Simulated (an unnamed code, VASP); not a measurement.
Two plane-wave programs on LiC4

File INCAR:

```
SYSTEM = LiC4
PREC = Accurate ; ENCUT = 750
EDIFF = 1E-6 ; ISMEAR = 0
SIGMA = 0.1 ; LREAL = .FALSE.
LASPH = .TRUE. ; NELM = 200
ALGO = Normal ; ISIF = 2
LWAVE = .FALSE. ; LCHARG = .FALSE.
ISPIN = 2 ; MAGMOM = 0 1 1 1 1
LORBIT = 11 ; GGA = PE
NBANDS = 22 ; GGA_COMPAT = .FALSE.
```

KPOINTS

```
regular mesh
0
G
  4 4 8
  0 0 0
```

POSCAR

```
LiC4
1.0
    2.9984768755     -3.1440780155      0.0000000000
    2.9984768755      3.1440780155      0.0000000000
    0.0000000000      0.0000000000      2.3741441037
Li C
1 4
Direct
    0.0000000000      0.0000000000      0.0000000000
    0.6239896810      0.3760103190      0.0000000000
    0.3760103190      0.6239896810      0.0000000000
    0.6674876289      0.6674876289      0.5000000000
    0.3325123711      0.3325123711      0.5000000000
```

Input for the unnamed code:

```yaml
crystal:
  lattice:
    - [2.9984768755, -3.1440780155, 0.0]
    - [2.9984768755, 3.1440780155, 0.0]
    - [0.0, 0.0, 2.3741441037]
  atoms:
    - { symbol: Li, position: [0.0, 0.0, 0.0] }
    - { symbol: C, position: [0.623989681, 0.376010319, 0.0], spin: 1.0 }
    - { symbol: C, position: [0.376010319, 0.623989681, 0.0], spin: 1.0 }
    - { symbol: C, position: [0.6674876289, 0.6674876289, 0.5], spin: 1.0 }
    - { symbol: C, position: [0.3325123711, 0.3325123711, 0.5], spin: 1.0 }
basis:
  ecutwfc: 420
kpoints:
  mp_grid: { grid: [4, 4, 8] }
hamiltonian:
  xc: pbe
scf:
  occupations: { method: gaussian, width: 0.1 }
  lower_state_search: "off"
output:
  forces: true
  stress: true
  eigenvalues: true
  populations: true
magnetization:
  spin_polarized: true
```

Change from the starting cell: ordered vacancies on the cation sites of rutile (Cmmm, No. 65).

Alike in both runs: task single point; functional PBE; k mesh 4 × 4 × 8; occupations gaussian, width 0.1 eV; collinear spin.

```csv
,VASP,unnamed code
version,VASP 6.6.1,unnamed code
potentials or method,"VASP PAW PBE potentials, release 64 (Li_sv, C)","scalar-relativistic, plane waves, PAW"
plane-wave cutoff (eV),750,420
valence electrons in the cell,19,19
```

The unnamed code gave:

* gap on the k mesh at the Fermi level (eV): none
* pressure (GPa): 0.7
* traceless stress, the component that is largest in VASP (GPa): -4.61
* rms of the force components (eV/Å): 0.300
* net moment per atom (μB): 0.00

Task: Estimate VASP's values.

Result: gap on the k mesh at the Fermi level (eV): none; pressure (GPa): 0.7; traceless stress, the component that is largest in VASP (GPa): -4.67; rms of the force components (eV/Å): 0.303; net moment per atom (μB): 0.00.

Atom by atom the forces differ by 0.028 eV/Å (rms over components). A gap of «none» marks a metal or a gap that the smearing closes. With one functional, cell and mesh, what is left measures potentials, basis and numerics. The unnamed code's warnings: filled band counts differ across k points, seeded moment not kept.

The k mesh is coarse, so the values compare programs but aren't converged.

Time and hardware:

- unnamed code: 6 s of wall time on 1 thread of an Arm Neoverse V1, started by `dft run input.yaml --threads 1 --pin off --max-ram 2048MiB --backend cpu --events-out ev --progress --plain --runs-dir out`.

Each run was timed once on a host shared with other jobs, which can slow it. A time includes anything else that the run computed. The unnamed code was a development build.
